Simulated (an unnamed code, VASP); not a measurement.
## Two plane-wave programs on SrTiO3

```
Sr Ti O
1.0
     3.75058    0.00000    0.00000
     0.00000    3.75058    0.00000
     0.00000    0.00000    3.75058
Sr Ti O
1 1 3
Direct
  0.00000 0.00000 0.00000
  0.50000 0.50000 0.50000
  0.50000 0.50000 0.00000
  0.50000 0.00000 0.50000
  0.00000 0.50000 0.50000
```

Change from the starting cell: hydrostatic strain -4.0%.

Alike in both runs: task single point; functional HSE06; k mesh 4 × 4 × 4; no spin polarisation.

|  | VASP | unnamed code |
| --- | --- | --- |
| version | VASP 6.6.1 | unnamed code |
| potentials or method | VASP PAW PBE potentials, release 64 (Sr_sv, Ti_sv, O) | plane waves, PAW |
| plane-wave cutoff (eV) | 520 | 420 |
| occupations | gaussian, width 0.01 eV | fixed |
| valence electrons in the cell | 40 | 40 |

```csv
,VASP,unnamed code,unnamed code less VASP
gap on the k mesh at the Fermi level (eV),3.56,3.61,+0.046
pressure (GPa),28.8,27.9,-0.85
```

The unnamed code's warnings: stress exchange threshold loose, stress scf threshold loose.

Time and hardware:

- unnamed code: 24 s of wall time on 1 NVIDIA H100 GPU, with 2 threads of an AMD EPYC 7R13 (Zen 3).

Each time is that of a single run on a shared host, so it is rough. A time includes anything else that the run computed. The unnamed code was a development build. These times show the scale of the cost.
